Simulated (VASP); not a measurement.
Set up this calculation in VASP 6.6.1, as the native input.

- Task: single point
- Functional: PBE-based screened hybrid with 5 % exact exchange
- Potentials or basis: VASP PAW PBE potentials, release 64 (Zn, Sn_d, P)
- Cutoff: 400 eV
- k mesh: 4 × 4 × 2
- Occupations: gaussian, width 0.01 eV
- Spin: no spin polarisation
- Dipole correction: no
- Grid for exact exchange (PRECFOCK): Normal
- Share of exact exchange: 0.05
- Further INCAR settings: ALGO = Normal; EDIFF = 1e-06; NBANDS = 26
- Screening parameter: 0.2078 1/Å

ZnSnP2:

```
Zn Sn P
1.0
     4.00522    0.00000    0.00000
     0.00000    4.00522    0.00000
     0.00000    0.00000    5.62996
Zn Sn P
1 1 2
Direct
  0.00000 0.00000 0.00000
  0.50000 0.50000 0.50000
  0.00000 0.50000 0.22692
  0.50000 0.00000 0.77308
```

The input as run:

POSCAR

```
ZnSnP2
1.0
    4.0052248081      0.0000000000      0.0000000000
    0.0000000000      4.0052248081      0.0000000000
    0.0000000000      0.0000000000      5.6299616890
Zn Sn P
1 1 2
Direct
    0.0000000000      0.0000000000      0.0000000000
    0.5000000000      0.5000000000      0.5000000000
    0.0000000000      0.5000000000      0.2269203655
    0.5000000000      0.0000000000      0.7730796345
```

INCAR.step1

```
PREC = Accurate ; ENCUT = 400
EDIFF = 1E-5 ; ISMEAR = 0
SIGMA = 0.01 ; LREAL = False
LASPH = True ; NELM = 120
ALGO = Normal ; ISIF = 2
LWAVE = True ; LCHARG = False
GGA = PE ; NBANDS = 26
GGA_COMPAT = False
```

INCAR.step2

```
PREC = Accurate ; ENCUT = 400
EDIFF = 1E-6 ; ISMEAR = 0
SIGMA = 0.01 ; LREAL = False
LASPH = True ; NELM = 120
ALGO = Normal ; ISIF = 2
LWAVE = False ; LCHARG = False
GGA = PE ; LHFCALC = True
AEXX = 0.05 ; HFSCREEN = 0.2078
PRECFOCK = Normal ; ISTART = 1
NBANDS = 26 ; GGA_COMPAT = False
```

KPOINTS

```
regular mesh
0
Gamma
  4 4 2
```

Potentials or basis: VASP PAW PBE potentials, release 64 (Zn, Sn_d, P).

Command:

```console
$ cat potpaw_PBE.64/Zn/POTCAR potpaw_PBE.64/Sn_d/POTCAR potpaw_PBE.64/P/POTCAR > POTCAR
$ cp INCAR.step1 INCAR
$ mpirun -np 1 vasp_std > vasp.out
$ cp INCAR.step2 INCAR
$ mpirun -np 1 vasp_std > vasp.out
```

It gave:

```
Pressure               : 1.6 GPa
Band gap on the k mesh : 0.71 eV (least direct gap 0.73 eV)
```

Caveat: the k points lie up to 0.56 Å⁻¹ apart; the PAW data sets were made with another functional, which shifts forces and pressure a little; spin-orbit coupling is left out, which moves the levels of the heavy elements.

Run time: 18 min on 1 thread of AMD EPYC 7R43 64-Core Processor (Zen 3), on a shared host, peak memory 0.26 GiB.
